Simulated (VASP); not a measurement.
Set up this calculation in VASP 6.6.1, as the native input.

```
Task                   : single point
Functional             : LDA
Potentials or basis    : VASP PAW LDA potentials, release 64 (Ac, P)
Cutoff                 : 520 eV
k mesh                 : 8 × 8 × 8
Occupations            : gaussian, width 0.05 eV
Spin                   : no spin polarisation
Dipole correction      : no
Further INCAR settings : ALGO = Normal; EDIFF = 1e-06; NBANDS = 15
```

The structure of AcP lies in POSCAR:

```
AcP
1.0
    2.1874328776      1.2629149608      3.5678456204
   -2.1874328776      1.2629149608      3.5678456204
    0.0000000000     -2.5258299214      3.5678456205
Ac P
1 1
Direct
    0.5000000000      0.5000000000      0.5000000000
    0.0000000000      0.0000000000      0.0000000000
```

The input as run:

INCAR

```
ALGO = Normal ; EDIFF = 1E-6
ENCUT = 520 ; GGA = CA
ISIF = 2 ; ISMEAR = 0
LASPH = T ; LCHARG = F
LREAL = F ; LWAVE = F
NBANDS = 15 ; NELM = 80
PREC = Accurate ; SIGMA = 0.05
```

KPOINTS

```
k-points
0
Gamma
  8 8 8
```

Potentials or basis: VASP PAW LDA potentials, release 64 (Ac, P).

Launch:

```sh
$ cat potpaw_LDA.64/Ac/POTCAR potpaw_LDA.64/P/POTCAR > POTCAR
$ mpirun -np 1 vasp_std > vasp.out
```

Results of the run:

- Pressure: 0.0 GPa
- Band gap on the k mesh: zero (bands 8 and 9 overlap by 0.05 eV)

Caveat: spin-orbit coupling is left out, which moves the levels of the heavy elements.

It took 49 s on 1 thread of Intel(R) Xeon(R) Platinum 8559C (Emerald Rapids), with other jobs on the host, peak memory 0.22 GiB.
